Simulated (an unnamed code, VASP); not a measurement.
## One calculation of Ni, two programs

```
Ni
1.0
     0.00000    1.71157    1.71157
     1.71157    0.00000    1.71157
     1.71157    1.71157    0.00000
Ni
1
Direct
  0.00000 0.00000 0.00000
```

Change from the starting cell: volume scaled by 1, PAW files.

Alike in both runs: task single point; functional LDA; k mesh 21 × 21 × 21; occupations fermi-dirac, width 0.05 eV; collinear spin.

|  | VASP | unnamed code |
| --- | --- | --- |
| version | VASP 6.6.1 | unnamed code |
| potentials or method | VASP PAW LDA potentials, release 64 (Ni) | PAW with the unnamed code's default frozen-core files, scalar-relativistic |
| plane-wave cutoff (eV) | 520 | 420 |
| valence electrons in the cell | 10 | 18 |

The unnamed code gave:

- pressure (GPa): 0.0
- net moment per atom (μB): 0.58
- size of the moment on the site where the two differ most (μB): 0.60

Problem. Which values does VASP return?

Solution. Pressure (GPa): -0.1; net moment per atom (μB): 0.56; size of the moment on the site where the two differ most (μB): 0.56.

LDA's correlation is that of Perdew and Zunger in VASP and of Perdew and Wang (1992) in the unnamed code. Site moments also hang on the region over which each program counts them. VASP's potentials hold 10 valence electrons a cell and the unnamed code's 18, so a difference there can come from the potentials and not from the codes.

Run times:

- unnamed code: 12 s of wall time on 1 thread of an Arm Neoverse V1, started by `dft run input.yaml --threads 1 --pin off --max-ram 3072MiB --backend cpu --events-out ev --progress --plain --runs-dir out`.

Each time is that of a single run on a host shared with other jobs, which can slow it. A time includes anything else that the run computed. The unnamed code was a development build. These times show the scale of the cost.
